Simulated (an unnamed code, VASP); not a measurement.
# One calculation of NaCl, two programs

The input POSCAR:

```
NaCl
1.0
    0.0000000000      2.8590760000      2.8590760000
    2.8590760000      0.0000000000      2.8590760000
    2.8590760000      2.8590760000      0.0000000000
Cl Na
1 1
Direct
    0.0000000000      0.0000000000      0.0000000000
    0.5000000000      0.5000000000      0.5000000000
```

The input INCAR.step1:

```
ALGO = Normal
EDIFF = 1E-5
ENCUT = 550
GGA = PE
GGA_COMPAT = False
ISMEAR = -1
LASPH = True
LCHARG = False
LREAL = False
LWAVE = True
NBANDS = 14
NELM = 120
PREC = Accurate
SIGMA = 0.1
```

File INCAR.step2:

```
ALGO = Normal
EDIFF = 1E-6
ENCUT = 550
GGA_COMPAT = False
ISIF = 2
ISMEAR = -1
ISTART = 1
LASPH = True
LCHARG = False
LMIXTAU = True
LREAL = False
LWAVE = False
METAGGA = R2SCAN
NBANDS = 14
NELM = 120
PREC = Accurate
SIGMA = 0.1
```

KPOINTS

```
k-points
0
Gamma
  8 8 8
```

Input for the unnamed code:

```yaml
crystal:
  lattice:
    - [0.0, 2.859076, 2.859076]
    - [2.859076, 0.0, 2.859076]
    - [2.859076, 2.859076, 0.0]
  atoms:
    - { symbol: Cl, position: [0.0, 0.0, 0.0] }
    - { symbol: Na, position: [0.5, 0.5, 0.5] }
  symmetry: { tolerance: 0.0003 }
kpoints:
  mp_grid: { grid: [8, 8, 8], shift: [0, 0, 0] }
  band_path:
    path:
      - [0.0, 0.0, 0.0]
      - [0.5, 0.0, 0.5]
      - [0.625, 0.25, 0.625]
      - [0.375, 0.375, 0.75]
      - [0.0, 0.0, 0.0]
      - [0.5, 0.5, 0.5]
      - [0.5, 0.25, 0.75]
      - [0.5, 0.0, 0.5]
    npoints: 8
magnetization:
  spin_polarized: false
scf:
  occupations: { method: fermi_dirac }
  lower_state_search: "off"
  max_iter: 200
hamiltonian:
  pseudopotentials: { kind: paw }
  xc: r2scan
basis:
  ecutwfc: 500
  fft_grid_basis: typed
output:
  forces: true
  stress: true
  eigenvalues: true
  bader: true
  populations: true
  elf: true
  write_potential: true
  volumetric_format: npy
  dos:
    e_range: [-12, 8]
    de: 0.05
    projected: { site_lists: { Cl: [Cl], Na: [Na] } }
checkpoint:
  read: saved_state
```

Alike in both runs: task single point; functional r2SCAN; k mesh 8 × 8 × 8; no spin polarisation.

|  | VASP | unnamed code |
| --- | --- | --- |
| version | VASP 6.6.1 | unnamed code |
| potentials or method | VASP PAW PBE potentials, release 64 (Cl, Na_pv) | PAW plane waves |
| plane-wave cutoff (eV) | 550 | 500 |
| occupations | fermi-dirac, width 0.1 eV | fermi-dirac |
| valence electrons in the cell | 14 | 16 |

The unnamed code gave:

- gap on the k mesh at the Fermi level (eV): 5.73
- pressure (GPa): -1.4

Question: Estimate VASP's values.

Answer: gap on the k mesh at the Fermi level (eV): 5.76; pressure (GPa): -1.6.

VASP's potentials were made for PBE, not for r2SCAN. VASP's potentials hold 14 valence electrons a cell and the unnamed code's 16, so a difference there can come from the potentials and not from the codes.
